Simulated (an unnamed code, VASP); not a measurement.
## Two plane-wave programs on BeTe

```
Be Te
1.0
     0.00000    2.84277    2.84277
     2.84277    0.00000    2.84277
     2.84277    2.84277    0.00000
Be Te
1 1
Direct
  0.00000 0.00000 0.00000
  0.25000 0.25000 0.25000
```

Change from the starting cell: hydrostatic strain +0.5%.

Alike in both runs: task single point; functional HSE06; k mesh 6 × 6 × 6; no spin polarisation.

|  | VASP | unnamed code |
| --- | --- | --- |
| version | VASP 6.6.1 | unnamed code |
| potentials or method | VASP PAW PBE potentials, release 64 (Be, Te) | plane waves, PAW |
| plane-wave cutoff (eV) | 520 | 420 |
| occupations | gaussian, width 0.01 eV | fixed |
| valence electrons in the cell | 8 | 18 |

```csv
,VASP,unnamed code,unnamed code less VASP
gap on the k mesh at the Fermi level (eV),2.71,2.73,+0.022
pressure (GPa),-1.8,-1.7,+0.12
```

VASP's potentials hold 8 valence electrons a cell and the unnamed code's 18, so a difference there can come from the potentials and not from the codes. The unnamed code's warnings: stress exchange threshold loose, stress scf threshold loose.

Spin-orbit coupling is off throughout.

Cost of the runs:

|  | VASP | unnamed code |
| --- | --- | --- |
| wall time | not given | 108 s |
| run on | 1 core | 2 threads |
| processor | Intel Xeon 6975P-C (Granite Rapids) | Intel Xeon Platinum 8175M (Skylake/Cascade Lake) |
| launch command | `mpirun -np 1 vasp_std > vasp.out` | `dft run input.yaml --threads 2 --pin off --max-ram 2211MiB --backend cpu --events-out ev --progress --plain --runs-dir out` |

Each run was timed once on a host shared with other jobs, which can slow it. A time includes anything else that the run computed. The unnamed code was a development build.
